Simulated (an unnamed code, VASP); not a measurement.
# Zr2BiN2: VASP beside the unnamed code

```
Zr Bi N
1.0
     4.09268    0.00000    0.00000
     0.00000    4.09268    0.00000
     0.00000    0.00000    5.61936
Zr Bi N
2 1 2
Direct
  0.50000 0.00000 0.50000
  0.00000 0.50000 0.50000
  0.00000 0.00000 0.00000
  0.50000 0.50000 0.80279
  0.50000 0.50000 0.19721
```

Change from the starting cell: species swapped into the CeMg2Si2 type (P4/mmm, No. 123).

Alike in both runs: task relaxation of cell and atoms; functional PBE; k mesh 4 × 4 × 4; occupations gaussian, width 0.1 eV; no spin polarisation.

```csv
,VASP,unnamed code
version,VASP 6.6.1,unnamed code
potentials or method,"VASP PAW PBE potentials, release 64 (Zr_sv, Bi_d, N)","scalar-relativistic, plane waves, PAW"
plane-wave cutoff (eV),600,420
valence electrons in the cell,49,49
```

The unnamed code gave:

* gap on the k mesh at the Fermi level, each at its own relaxed structure (eV): none
* relaxed volume (Å³/atom): 17.56
* relaxed length of the cell vector where the two differ most in proportion (Å): 4.527

Estimate VASP's values.

gap on the k mesh at the Fermi level, each at its own relaxed structure (eV): none; relaxed volume (Å³/atom): 17.55; relaxed length of the cell vector where the two differ most in proportion (Å): 4.502.

A gap of «none» marks a metal or a gap that the smearing closes.

The k mesh is coarse, so the values compare programs but aren't converged. Spin-orbit coupling is off throughout.

How long it took:

|  | VASP | unnamed code |
| --- | --- | --- |
| wall time | not given | 32 s |
| run on | 1 core | 1 thread |
| processor | AMD EPYC 7571 | Intel Xeon Platinum 8488C (Sapphire Rapids) |
| launch command | `mpirun -np 1 vasp_std > vasp.out` | `dft run input.yaml --threads 1 --pin off --max-ram 2560MiB --backend cpu --events-out ev --progress --plain --runs-dir out` |

Each time is that of a single run on a host shared with other jobs, which can slow it. The unnamed code's time covers its whole relaxation, of 12 steps. The unnamed code was a development build. These times show the scale of the cost.
